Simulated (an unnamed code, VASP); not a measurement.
# One calculation of Y3NbO2, two programs

```xyz
6
Lattice="6.5797 0.0000 0.0000 -3.2898 5.6982 0.0000 0.0000 0.0000 2.9424" Properties=species:S:1:pos:R:3 pbc="T T T"
Y     3.2898    0.0000    1.4712
Y    -1.6449    2.8491    1.4712
Y     1.6449    2.8491    1.4712
Nb    0.0000    0.0000    0.0000
O     0.0000    3.7988    0.0000
O     3.2898    1.8994    0.0000
```

Change from the starting cell: species swapped into the LaGe2Ir3 type (P6/mmm, No. 191).

Alike in both runs: functional PBE; k mesh 6 × 6 × 4; occupations gaussian, width 0.1 eV; collinear spin.

The unnamed code relaxed the structure, and its values are those at the end. VASP's run is a single point on that final structure, the one shown.

|  | VASP | unnamed code |
| --- | --- | --- |
| version | VASP 6.6.1 | unnamed code |
| potentials or method | VASP PAW PBE potentials, release 64 (Y_sv, Nb_sv, O) | scalar-relativistic, plane waves, PAW |
| plane-wave cutoff (eV) | 520 | 420 |
| valence electrons in the cell | 58 | 58 |

|  | VASP | unnamed code | unnamed code less VASP |
| --- | --- | --- | --- |
| gap on the k mesh at the Fermi level (eV) | none | none | - |
| pressure (GPa) | -0.1 | 0.0 | +0.08 |
| net moment per atom (μB) | 0.32 | 0.32 | 0.000 |
| size of the moment on the site where the two differ most (μB) | 1.04 | 1.09 | +0.051 |

Site moments also hang on the region over which each program counts them. A gap of «none» marks a metal or a gap that the smearing closes. The unnamed code's warnings: no starting moments.

The k mesh is coarse, so the values compare programs but aren't converged.

Cost of the runs:

- unnamed code: 102 s of wall time on 1 thread of an Intel Xeon 6975P-C (Granite Rapids), started by `dft run input.yaml --threads 1 --pin off --max-ram 2560MiB --backend cpu --events-out ev --progress --plain --runs-dir out`.

Each run was timed once on a host shared with other jobs, which can slow it. The unnamed code's time covers its whole relaxation, of 12 steps. The unnamed code was a development build. These times show the scale of the cost.
